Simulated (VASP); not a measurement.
# Ni2H (P-3m1) in VASP: notebook, part 2 of 2

VASP 6.6.1. Earlier steps stand in the parts before.

## Step 3: Vibrations by perturbation theory, LDA

This run uses another cell than the first one, of 7.38 Å³/atom.

Contents of INCAR:

```
SYSTEM = Ni2H
ALGO = Normal ; EDIFF = 1E-8
ENCUT = 520 ; GGA = CA
IBRION = 8 ; ISIF = 2
ISMEAR = -1 ; LASPH = .True.
LCHARG = .True. ; LREAL = .False.
LWAVE = .False. ; NELM = 100
NSW = 1 ; PREC = Accurate
SIGMA = 0.15
```

Contents of KPOINTS:

```
k-points
0
Gamma
  18 18 10
  0 0 0
```

Contents of POSCAR:

```
Ni2H
1.0
    2.4909003073      0.0000000000      0.0000000000
   -1.2454501537      2.1571829444      0.0000000000
    0.0000000000      0.0000000000      4.1176947810
Ni H
2 1
Direct
    0.6666666667      0.3333333333      0.7684489038
    0.3333333333      0.6666666667      0.2875510962
    0.0000000000      0.0000000000      0.0280000000
```

Potentials or basis: VASP PAW LDA potentials, release 64 (Ni, H).

The run is started by

```sh
$ cat potpaw_LDA.64/Ni/POTCAR potpaw_LDA.64/H/POTCAR > POTCAR
$ mpirun -np 1 vasp_std > vasp.out
```

OUTCAR:

```text
SYSTEM = Ni2H
   EDIFF = 1E-8
   ENCUT = 520
   GGA = CA
   IBRION = 8
   ISIF = 2
   ISMEAR = -1
   LASPH = .True.
   LREAL = .False.
   NELM = 100
   NSW = 1
   PREC = Accurate

 ion  position               nearest neighbor table
   1  0.667  0.333  0.768-   3 1.79   3 1.79   3 1.79   2 2.45   2 2.45   2 2.45   2 2.58   2 2.58
                             2 2.58
   2  0.333  0.667  0.288-   3 1.79   3 1.79   3 1.79   1 2.45   1 2.45   1 2.45   1 2.58   1 2.58
                             1 2.58
   3  0.000  0.000  0.028-   1 1.79   2 1.79   1 1.79   2 1.79   1 1.79   2 1.79

  LATTYP: Found a hexagonal cell.
 ALAT       =     2.4909003073
 C/A-ratio  =     1.6530949749

  Lattice vectors:

 A1 = (   2.4909003073,   0.0000000000,   0.0000000000)
 A2 = (  -1.2454501537,   2.1571829444,   0.0000000000)
 A3 = (   0.0000000000,   0.0000000000,   4.1176947810)

Analysis of symmetry for initial positions (statically):
=====================================================================
 Subroutine PRICEL returns:
 Original cell was already a primitive cell.

 Routine SETGRP: Setting up the symmetry group for a
 hexagonal supercell.

 Subroutine GETGRP returns: Found 12 space group operations
 (whereof  6 operations were pure point group operations)
 out of a pool of 24 trial point group operations.

The static configuration has the point symmetry C_3v.
 The point group associated with its full space group is D_3d.

Analysis of symmetry for dynamics (positions and initial velocities):
=====================================================================
 Subroutine PRICEL returns:
 Original cell was already a primitive cell.

 Routine SETGRP: Setting up the symmetry group for a
 hexagonal supercell.

 Subroutine GETGRP returns: Found 12 space group operations
 (whereof  6 operations were pure point group operations)
 out of a pool of 24 trial point group operations.

The dynamic configuration has the point symmetry C_3v.
 The point group associated with its full space group is D_3d.

 Subroutine INISYM returns: Found 12 space group operations
 (whereof  6 operations are pure point group operations),
 and found     1 'primitive' translations

----------------------------------------------------------------------------------------

                                     Primitive cell

  volume of cell :      22.1257

[... 542 lines left out ...]
      3       5.8389      2.00000
      4       6.6897      2.00000
      5       7.4097      2.00000
      6       7.5528      2.00000
      7       7.9740      1.99999
      8       9.3441      1.91923
      9       9.5016      1.78525
     10       9.5363      1.73666
     11      10.3758      0.04777
     12      13.2649      0.00000
     13      16.9328      0.00000
     14      17.8139      0.00000

 [... further k-points ...]
[... 5 lines left out ...]
  --------------------------------------------------------------------------------------
  -------------------------------------------------------------------------------------
  Total        0.0238525      0.0238525      0.0001066     -0.0000000      0.0000000      0.0000000
  in kB        1.7272191      1.7272191      0.0077221     -0.0000000      0.0000000      0.0000000
  external PRESSURE =       1.1540535 kB  Pullay stress =       0.0000000 kB

 VOLUME and BASIS-vectors are now :
 -----------------------------------------------------------------------------
  energy-cutoff  :      520.00
  volume of cell :       22.13
      direct lattice vectors                 reciprocal lattice vectors
     2.490900307  0.000000000  0.000000000     0.401461270  0.231783772  0.000000000
    -1.245450154  2.157182944  0.000000000     0.000000000  0.463567544  0.000000000
     0.000000000  0.000000000  4.117694781     0.000000000  0.000000000  0.242854328

 POSITION                                       TOTAL-FORCE (eV/Angst)
 -----------------------------------------------------------------------------------
      1.24545      0.71906      3.16424         0.000000      0.000000     -0.013563
     -0.00000      1.43812      1.18405        -0.000000     -0.000000      0.013563
      0.00000      0.00000      0.11530         0.000000      0.000000     -0.000000
 -----------------------------------------------------------------------------------
    total drift:                               -0.000000     -0.000000      0.000046

  FREE ENERGIE OF THE ION-ELECTRON SYSTEM (eV)
  ---------------------------------------------------
  free  energy   TOTEN  =       -17.0362102699 eV

  energy  without entropy=      -16.8073802843  energy(sigma->0) =      -16.92179528

[... ionic steps 2 to 9 ...]

--------------------------------------- Ionic step       10  -------------------------------------------

------------------------ aborting loop because EDIFF is reached ----------------------------------------

[... ionic steps 11 to 11 ...]

--------------------------------------- Ionic step       12  -------------------------------------------

 Free energy of the ion-electron system (eV)
  ---------------------------------------------------
  ---------------------------------------------------
  free energy    TOTEN  =        -0.01595018 eV

  energy without entropy =       -0.01595020

------------------------ aborting loop because EDIFF is reached ----------------------------------------

 INTERNAL STRAIN TENSOR  FOR ION    3  DIRECTION 3   (eV/Angst):
 -----------------------------------------------------------------------------
     0.00241 -0.00000  0.00000
    -0.00000  0.00241  0.00000
    -0.00000 -0.00000 -0.01469

 INTERNAL STRAIN TENSOR FOR ION    3 for displacements in x,y,z  (eV/Angst):
          X           Y           Z          XY          YZ          ZX
  --------------------------------------------------------------------------------
  x     0.00000     0.00000     0.00000     0.00000     0.00000     0.00000
  y     0.00000     0.00000     0.00000     0.00000     0.00000    -0.00000
  z    -0.00000     0.00000    -0.00000     0.00000     0.00000     0.00000

 SECOND DERIVATIVES (NOT SYMMETRIZED)
 ------------------------------------
               1X          1Y          1Z          2X          2Y          2Z          3X          3Y          3Z
  1X    -2.747401    0.000000    0.000000    1.581221   -0.000000    0.000000    1.166180   -0.000000   -0.000000
  1Y     0.000000   -2.747401    0.000000   -0.000000    1.581221    0.000000   -0.000000    1.166180   -0.000000
  1Z    -0.000000   -0.000000  -10.683527    0.000000    0.000000    9.440849    0.000000    0.000000    1.242678
  2X     1.581221   -0.000000    0.000000   -2.747401    0.000000    0.000000    1.166180   -0.000000   -0.000000
  2Y    -0.000000    1.581221    0.000000    0.000000   -2.747401    0.000000   -0.000000    1.166180   -0.000000
  2Z     0.000000    0.000000    9.440849   -0.000000   -0.000000  -10.683527    0.000000    0.000000    1.242678
  3X     1.168612   -0.000000    0.000000    1.168612   -0.000000    0.000000   -2.337225    0.000000    0.000000
  3Y    -0.000000    1.168612    0.000000   -0.000000    1.168612    0.000000    0.000000   -2.337225    0.000000
  3Z     0.000000    0.000000    1.227554    0.000000    0.000000    1.227554    0.000000    0.000000   -2.455107

 Eigenvectors and eigenvalues of the dynamical matrix
 ----------------------------------------------------

   1 f  =   24.600885 THz   154.571917 2PiTHz  820.597184 cm-1   101.741038 meV
             X         Y         Z           dx          dy          dz
      1.245450  0.719061  3.164238     0.000000   -0.000000   -0.065387
     -0.000000  1.438122  1.184048     0.000000   -0.000000   -0.065387
      0.000000  0.000000  0.115295    -0.000000    0.000000    0.995715
[... 43 lines left out ...]
   9 f/i=    0.013869 THz     0.087139 2PiTHz    0.462606 cm-1     0.057356 meV
             X         Y         Z           dx          dy          dz
      1.245450  0.719061  3.164238     0.000000    0.000000    0.704077
     -0.000000  1.438122  1.184048     0.000000    0.000000    0.704077
      0.000000  0.000000  0.115295     0.000000    0.000000    0.092471

--------------------------------------------------------------------------------------------------------

 ELASTIC MODULI CONTR FROM IONIC RELAXATION (kBar)
 Direction    XX          YY          ZZ          XY          YZ          ZX
 --------------------------------------------------------------------------------
 XX         -90.5820     29.8681     23.9221      0.0000    -16.1019      0.0000
 YY          29.8681    -90.5820     23.9221      0.0000     16.1019     -0.0000
 ZZ          23.9221     23.9221    -18.8512     -0.0000      0.0000      0.0000
 XY           0.0000      0.0000     -0.0000    -60.2250     -0.0000     -9.7881
 YZ         -16.1019     16.1019      0.0000     -0.0000     -4.3051      0.0000
 ZX           0.0000     -0.0000      0.0000     -9.7881      0.0000     -1.5908
 --------------------------------------------------------------------------------
```

stdout:

```text
POSCAR found type information on POSCAR NiH
 POSCAR found :  2 types and       3 ions
 scaLAPACK will be used
 LDA part: xc-table for (Slater(with rela. corr.)+CA(PZ))
 , standard interpolation
 POSCAR, INCAR and KPOINTS ok, starting setup
 FFT: planning ... GRIDC
 FFT: planning ... GRID_SOFT
 FFT: planning ... GRID
 WAVECAR not read
 entering main loop
 Linear response reoptimize wavefunctions to high precision
 Linear response DOF=           4
 Linear response progress:
 first order change of Fermi-energy   0.25007E-05
 force on displaced ion       1 direction 1 :  -2.747  -0.000   0.000
 Linear response progress:
 first order change of Fermi-energy  -0.23822E+00
 force on displaced ion       1 direction 3 :   0.000  -0.000 -10.684
 Linear response progress:
 first order change of Fermi-energy   0.15225E-03
 force on displaced ion       3 direction 1 :  -2.337   0.000   0.000
 Linear response progress:
 first order change of Fermi-energy  -0.49123E-03
 force on displaced ion       3 direction 3 :  -0.000   0.000  -2.455
 Linear response finished
```

Wall time 21 min (1 thread of Intel Xeon 8259CL, shared host); peak memory 1 GiB.

What came out:

```yaml
Highest_phonon_frequency_at_Γ: 821 cm⁻¹
```

Phonon frequencies in cm⁻¹ (negative: imaginary):
```csv
q point,frequencies
"(0.000, 0.000, 0.000)",0 0 0 142 142 305 801 801 821
```
